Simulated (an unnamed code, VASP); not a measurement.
Mg3BiSb: VASP beside the unnamed code

```xyz
5
Lattice="5.3362 0.0000 0.0000 0.0000 5.3362 0.0000 0.0000 0.0000 5.3362" Properties=species:S:1:pos:R:3 pbc="T T T"
Mg    0.0000    2.6681    2.6681
Mg    2.6681    0.0000    2.6681
Mg    2.6681    2.6681    0.0000
Sb    2.6681    2.6681    2.6681
Bi    0.0000    0.0000    0.0000
```

Alike in both runs: task relaxation of cell and atoms; functional PBE; k mesh 8 × 8 × 8; occupations gaussian, width 0.1 eV; no spin polarisation.

|  | VASP | unnamed code |
| --- | --- | --- |
| version | VASP 6.6.1 | unnamed code |
| potentials or method | VASP PAW PBE potentials, release 64 (Mg, Sb, Bi_d) | scalar-relativistic, plane waves, PAW |
| plane-wave cutoff (eV) | 600 | 420 |
| valence electrons in the cell | 26 | 60 |

```tsv
	VASP	unnamed code	unnamed code less VASP
gap on the k mesh at the Fermi level, each at its own relaxed structure (eV)	none	none	-
relaxed volume (Å³/atom)	30.39	30.39	0.000
relaxed length of the cell vector where the two differ most in proportion (Å)	5.336	5.336	0.0000
```

A gap of «none» marks a metal or a gap that the smearing closes. VASP's potentials hold 26 valence electrons a cell and the unnamed code's 60, so a difference there can come from the potentials and not from the codes.

Spin-orbit coupling is off throughout. Noted on VASP's run: the relaxation stopped at its first step, so nothing moved.

How long it took:

- unnamed code: 21 s of wall time on 1 thread of an Arm Neoverse V2, started by `dft run input.yaml --threads 1 --pin off --max-ram 2560MiB --backend cpu --events-out ev --progress --plain --runs-dir out`.

Each run was timed once on a host shared with other jobs, which can slow it. The unnamed code's time covers its whole relaxation, of 2 steps. The unnamed code was a development build.
